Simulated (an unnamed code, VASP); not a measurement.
## Two plane-wave programs on SnO2

File POSCAR:

```
SnO2
1.0
    4.1544795227      0.0000000000      0.0000000000
    0.0000000000      4.1544795227      0.0000000000
    0.0000000000      0.0000000000      3.0252202186
Sn O
2 4
Direct
    0.0000000000      0.0000000000      0.0000000000
    0.5000000000      0.5000000000      0.5000000000
    0.3076595518      0.3076595518      0.0000000000
    0.6923404482      0.6923404482      0.0000000000
    0.8076595518      0.1923404482      0.5000000000
    0.1923404482      0.8076595518      0.5000000000
```

INCAR.step1

```
  PREC = Accurate
  ENCUT = 520
  ISMEAR = -1
  SIGMA = 0.05
  LREAL = F
  LASPH = T
  NELM = 100
  NBANDS = 35
  GGA = PE
  ALGO = Normal
  EDIFF = 1E-4
  LWAVE = T
  LCHARG = F
```

INCAR.step2

```
  PREC = Accurate
  ENCUT = 520
  EDIFF = 1E-6
  ISMEAR = -1
  SIGMA = 0.05
  LREAL = F
  LASPH = T
  NELM = 100
  ALGO = Normal
  ISIF = 2
  LWAVE = F
  LCHARG = T
  METAGGA = R2SCAN
  LMIXTAU = T
  LELF = T
  LVHAR = T
  NBANDS = 35
  ISTART = 1
```

KPOINTS

```
regular mesh
0
Gamma
  7 7 10
```

Input for the unnamed code:

```yaml
crystal:
  lattice:
    - [4.1544795227, 0.0, 0.0]
    - [0.0, 4.1544795227, 0.0]
    - [0.0, 0.0, 3.0252202186]
  atoms:
    - { symbol: Sn, position: [0.0, 0.0, 0.0] }
    - { symbol: Sn, position: [0.5, 0.5, 0.5] }
    - { symbol: O, position: [0.3076595518, 0.3076595518, 0.0] }
    - { symbol: O, position: [0.6923404482, 0.6923404482, 0.0] }
    - { symbol: O, position: [0.8076595518, 0.1923404482, 0.5] }
    - { symbol: O, position: [0.1923404482, 0.8076595518, 0.5] }
kpoints:
  mp_grid: { grid: [7, 7, 10] }
  band_path:
    path:
      - [0.0, 0.0, 0.0]
      - [0.0, 0.5, 0.0]
      - [0.5, 0.5, 0.0]
      - [0.0, 0.0, 0.0]
      - [0.0, 0.0, 0.5]
      - [0.0, 0.5, 0.5]
      - [0.5, 0.5, 0.5]
      - [0.0, 0.0, 0.5]
      - [0.0, 0.5, 0.0]
    npoints: 8
scf:
  occupations: { method: fermi_dirac, width: 0.05 }
hamiltonian:
  xc: r2scan
  pseudopotentials: { kind: paw }
output:
  forces: true
  stress: true
  eigenvalues: true
  populations: true
  dos: { projected: true, de: 0.2, e_range: [-14, 8] }
  write_density: true
  write_potential: true
  elf: true
  volumetric_format: npy
```

Change from the starting cell: volume scaled by 0.72, PAW files.

Alike in both runs: task single point; functional r2SCAN; k mesh 7 × 7 × 10; occupations fermi-dirac, width 0.05 eV; no spin polarisation.

|  | VASP | unnamed code |
| --- | --- | --- |
| version | VASP 6.6.1 | unnamed code |
| potentials or method | VASP PAW PBE potentials, release 64 (Sn_d, O) | PAW with the unnamed code's default frozen-core files, scalar-relativistic |
| plane-wave cutoff (eV) | 520 | 500 |
| valence electrons in the cell | 52 | 52 |

|  | VASP | unnamed code | unnamed code less VASP |
| --- | --- | --- | --- |
| gap on the k mesh at the Fermi level (eV) | 5.89 | 5.82 | -0.067 |
| pressure (GPa) | 147.0 | 143.1 | -3.93 |
| traceless stress, the component that is largest in VASP (GPa) | 1.11 | 0.04 | -1.077 |
| rms of the force components (eV/Å) | 0.026 | 0.001 | -0.0246 |

VASP's potentials were made for PBE, not for r2SCAN. Atom by atom the forces differ by 0.027 eV/Å (rms over components). Both programs put the cell under a high pressure, so it lies far from rest at this level. The functional is the same, so the differences come from potentials, cutoffs and numerics.

Noted on VASP's run: the cell as given lies far from equilibrium.

How long it took:

- unnamed code: 21 s of wall time on 2 threads of an Arm Neoverse N1, started by `dft run input.yaml --threads 2 --pin off --max-ram 5120MiB --backend cpu --events-out ev --progress --plain --runs-dir out`.

Each run was timed once on a host shared with other jobs, which can slow it. A run may also have computed things that aren't shown. The unnamed code was a development build. These times show the scale of the cost.
